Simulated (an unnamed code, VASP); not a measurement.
**One calculation of Ni, two programs**

```
Ni
1.0
     0.00000    1.75073    1.75073
     1.75073    0.00000    1.75073
     1.75073    1.75073    0.00000
Ni
1
Direct
  0.00000 0.00000 0.00000
```

Alike in both runs: task single point; functional r2SCAN; k mesh 22 × 22 × 22; occupations gaussian, width 0.05 eV; collinear spin.

|  | VASP | unnamed code |
| --- | --- | --- |
| version | VASP 6.6.1 | unnamed code |
| potentials or method | VASP PAW PBE potentials, release 64 (Ni) | scalar-relativistic, plane waves, PAW |
| plane-wave cutoff (eV) | 520 | 500 |
| valence electrons in the cell | 10 | 18 |

|  | VASP | unnamed code | unnamed code less VASP |
| --- | --- | --- | --- |
| gap on the k mesh at the Fermi level (eV) | none | none | - |
| pressure (GPa) | -3.8 | -4.1 | -0.25 |
| net moment per atom (μB) | 0.74 | 0.76 | +0.020 |
| size of the moment on the site where the two differ most (μB) | 0.77 | 0.83 | +0.067 |

VASP's potentials were made for PBE, not for r2SCAN. Site moments also hang on the region over which each program counts them. A gap of «none» marks a metal or a gap that the smearing closes. VASP's potentials hold 10 valence electrons a cell and the unnamed code's 18, so a difference there can come from the potentials and not from the codes. The unnamed code's warnings: stability check not made.

How long it took:

- unnamed code: 13 s of wall time on 1 thread of an Intel Xeon 6975P-C (Granite Rapids), started by `dft run input.yaml --threads 1 --pin off --max-ram 2560MiB --backend cpu --events-out ev --progress --plain --runs-dir out`.

Each time is that of a single run on a shared host, so it is rough. A run may also have computed things that aren't shown. The unnamed code was a development build. These times show the scale of the cost.
